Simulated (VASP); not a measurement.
A run of VASP 6.6.1 is set up as follows.

Contents of INCAR:

```
SYSTEM = Ti3N3O
ALGO = Normal
DIPOL = 0.5 0.5 0.339
EDIFF = 1E-6
ENCUT = 1000
GGA = PE
GGA_COMPAT = .FALSE.
IDIPOL = 3
ISIF = 2
ISMEAR = 0
LASPH = .TRUE.
LCHARG = .FALSE.
LDIPOL = .TRUE.
LREAL = .FALSE.
LWAVE = .FALSE.
NBANDS = 38
NELM = 120
NELMDL = -8
PREC = Accurate
SIGMA = 0.1
```

Contents of KPOINTS:

```
k-points
0
G
  9 9 1
  0 0 0
```

POSCAR

```
Ti3N3O
1.0
    3.0028555065      0.0000000000      0.0000000000
    0.0000000000      3.0028555065      0.0000000000
    0.0000000000      0.0000000000     19.7584945265
Ti N O
3 3 1
Direct
    0.5000000000      0.5000000000      0.2024445736
    0.0000000000      0.0000000000      0.3072496201
    0.4910713418      0.5000000000      0.4385998484
    0.0000000000      0.0000000000      0.2024445736
    0.5000000000      0.5000000000      0.3055678856
   -0.0093409060      0.0000000000      0.4050028919
    0.2500000000      0.5000000000      0.5126041339
```

Potentials or basis: VASP PAW PBE potentials, release 64 (Ti_sv, N_h, O_h).

Run with:

```bash
$ cat potpaw_PBE.64/Ti_sv/POTCAR potpaw_PBE.64/N_h/POTCAR potpaw_PBE.64/O_h/POTCAR > POTCAR
$ mpirun -np 1 vasp_std > vasp.out
```

Question: Predict the band gap on the k mesh.

Answer: Zero (an odd number of electrons rules out a gap without spin polarisation).

Question: What does it give for the largest force?

Answer: 2.425 eV/Å.

Forces on the atoms (eV/Å):
```
Ti   0.017  0.000  0.817
Ti   0.043  0.000  2.425
Ti   0.082  0.000 -0.202
N   -0.026  0.000 -1.801
N    0.024  0.000 -1.472
N    0.014  0.000  0.031
O   -0.153  0.000  0.202
```

Caveat: an odd number of electrons without spin polarisation forces a metal; a magnetic or distorted state may lie lower.

Run time: the PBE single point behind this (7 atoms in its input) needed 19 min of wall time on one MPI rank of Intel Xeon Platinum 8259CL (Skylake/Cascade Lake). The host was shared with other jobs, which can slow a run.
